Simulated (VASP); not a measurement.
Wanted: the native input for a VASP 6.6.1 run.

```
Task                   : single point
Functional             : PBE
Potentials or basis    : VASP PAW PBE potentials, release 64 (Te)
Cutoff                 : 500 eV
k mesh                 : 9 × 9 × 6
Occupations            : gaussian, width 0.01 eV
Spin                   : no spin polarisation
Dipole correction      : no
Further INCAR settings : ALGO = Normal; EDIFF = 1e-06; NBANDS = 16
```

The structure of Te lies in POSCAR:

```
Te
1.0
    4.5201529088      0.0000000000      0.0000000000
   -2.2600764544      3.9145672480      0.0000000000
    0.0000000000      0.0000000000      5.9549510068
Te
3
Direct
    0.2681696186      0.0000000000      0.3333333333
    0.0000000000      0.2681696186      0.6666666667
    0.7318303814      0.7318303814      0.0000000000
```

The input as run:

INCAR

```
ALGO = Normal
EDIFF = 1E-6
ENCUT = 500
GGA = PE
GGA_COMPAT = False
ISIF = 2
ISMEAR = 0
LASPH = True
LCHARG = True
LELF = True
LREAL = False
LVHAR = True
LWAVE = False
NBANDS = 16
NELM = 120
PREC = Accurate
SIGMA = 0.01
```

KPOINTS

```
k-points
0
Gamma
  9 9 6
```

Potentials or basis: VASP PAW PBE potentials, release 64 (Te).

Command:

```console
$ cat potpaw_PBE.64/Te/POTCAR > POTCAR
$ mpirun -np 1 vasp_std > vasp.out
```

Results of the run:

The pressure is 0.0 GPa, the largest force is 0.008 eV/Å and the band gap on the k mesh is 0.22 eV.

Caveat: spin-orbit coupling is left out, which moves the levels of the heavy elements.

Wall time 87 s on 1 thread of Intel Xeon 8481C (shared host), peak memory 0.27 GiB.
